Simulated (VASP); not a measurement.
A run of VASP 6.6.1 is set up as follows.

File INCAR:

```
SYSTEM = Fe
ALGO     = Normal         ! electronic algorithm
EDIFF    = 1E-7           ! SCF threshold, eV
ENCUT    = 520            ! plane-wave cutoff, eV
GGA      = PE             ! functional
ISIF     = 2              ! what is computed and relaxed
ISMEAR   = -1             ! smearing method
LASPH    = .TRUE.         ! aspherical terms in the spheres
LCHARG   = .TRUE.         ! write CHGCAR
LELF     = .TRUE.         ! ELF
LREAL    = .FALSE.        ! projectors in reciprocal space
LVHAR    = .TRUE.       
LWAVE    = .FALSE.        ! write WAVECAR
NBANDS   = 10             ! bands
NELM     = 100            ! most SCF steps
PREC     = Accurate       ! precision mode
SIGMA    = 0.06122561905347299 ! smearing width, eV
```

File KPOINTS:

```
k-points
0
G
  18 18 18
  0 0 0
```

File POSCAR:

```
Fe
1.0
    0.0000000000      1.7477455814      1.7477455814
    1.7477455814      0.0000000000      1.7477455814
    1.7477455814      1.7477455814      0.0000000000
Fe
1
Direct
    0.0000000000      0.0000000000      0.0000000000
```

Potentials or basis: VASP PAW PBE potentials, release 64 (Fe).

Command:

```sh
$ cat potpaw_PBE.64/Fe/POTCAR > POTCAR
$ mpirun -np 1 vasp_std > vasp.out
```

(1) Predict the band gap on the k mesh.

(2) Estimate the pressure.

Results:

(1) zero (band 4 reaches 7.52 eV, above the bottom of band 5 at 5.67 eV).

(2) -10.8 GPa.

Caveat: the run has no spin polarisation.

Run time: the PBE single point behind this needed 33 s (wall time) on one MPI rank of Intel Xeon 6975P-C. The host was shared with other jobs, which can slow a run.
